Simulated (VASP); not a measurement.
Here is a VASP 6.6.1 calculation.

The input POSCAR:

```
Al6H17
1.0
    5.4329100000      0.0000000000      0.0000000000
    0.0000000000      7.4137870000      0.0000000000
    0.0000000000      0.0000000000      5.8051510000
Al H
6 17
Direct
    0.7143685428      0.9364849570     -0.0215326010
    0.3027107020      0.1078666004     -0.0225317136
    0.2432766234      0.6182939974      0.4638122247
    0.4760432255      0.0149990821      0.5424320573
    0.8103576168      0.3747477504      0.5100987037
    0.0419296473      0.5290683425     -0.0371394301
    0.2855928039      0.0902372836      0.2941525552
    0.6243799364      0.1580973395     -0.0965866349
    0.2931209978      0.8288746359      0.5078765393
    0.6787154582      0.8693128087      0.2240940847
    0.3028947654      0.3219677069     -0.0041342594
    0.1574110375      0.4024933546      0.4178358151
    0.1998928751      0.6292600529      0.1708310430
    0.9273851398      0.6847107963      0.4706337527
    0.7856378994      0.1677145567      0.4091194183
   -0.0083380730      0.0234832751     -0.0500245386
    0.3619423108      0.8868611952     -0.0759153379
    0.8210701079      0.7124698889     -0.0725562522
    0.7978597105      0.4263003510      0.0830469354
    0.2035925498      0.5906023467      0.7577063887
    0.7179209668      0.9447128708      0.6816876943
    0.9195256318      0.3661691387      0.7514877735
    0.5354588977      0.5261953169      0.4407465025
```

File INCAR.step1:

```
PREC = Accurate ; ENCUT = 440
ISMEAR = -1 ; SIGMA = 0.05
LREAL = F ; LASPH = T
NELM = 120 ; NBANDS = 34
NELECT = 36.0 ; GGA = PE
ALGO = Normal ; EDIFF = 1E-5
LWAVE = T ; LCHARG = F
GGA_COMPAT = F
```

The input INCAR.step2:

```
PREC = Accurate ; ENCUT = 440
EDIFF = 1E-6 ; ISMEAR = -1
SIGMA = 0.05 ; LREAL = F
LASPH = T ; NELM = 120
ALGO = Normal ; ISIF = 2
LWAVE = F ; LCHARG = F
METAGGA = R2SCAN ; LMIXTAU = T
NBANDS = 34 ; NELECT = 36.0
ISTART = 1 ; GGA_COMPAT = F
```

File KPOINTS:

```
regular mesh
0
Gamma
  2 1 2
```

Potentials or basis: VASP PAW PBE potentials, release 64 (Al, H).

Command:

```sh
$ cat potpaw_PBE.64/Al/POTCAR potpaw_PBE.64/H/POTCAR > POTCAR
$ cp INCAR.step1 INCAR
$ mpirun -np 1 vasp_std > vasp.out
$ cp INCAR.step2 INCAR
$ mpirun -np 1 vasp_std > vasp.out
```

(1) Predict the largest force.

Answers

(1) 2.849 eV/Å.

Caveat: the k points lie up to 0.85 Å⁻¹ apart, too coarse for converged energies, forces and pressures; the cell carries a net charge on a neutralising background, which shifts energy and pressure; the PAW data sets were made with another functional, which shifts forces and pressure a little.

Cost: the r2SCAN single point behind this (23 atoms in its input) took 92 s (wall time) on one MPI rank of Intel Xeon Platinum 8488C (Sapphire Rapids). The host was shared with other jobs, which can slow a run.
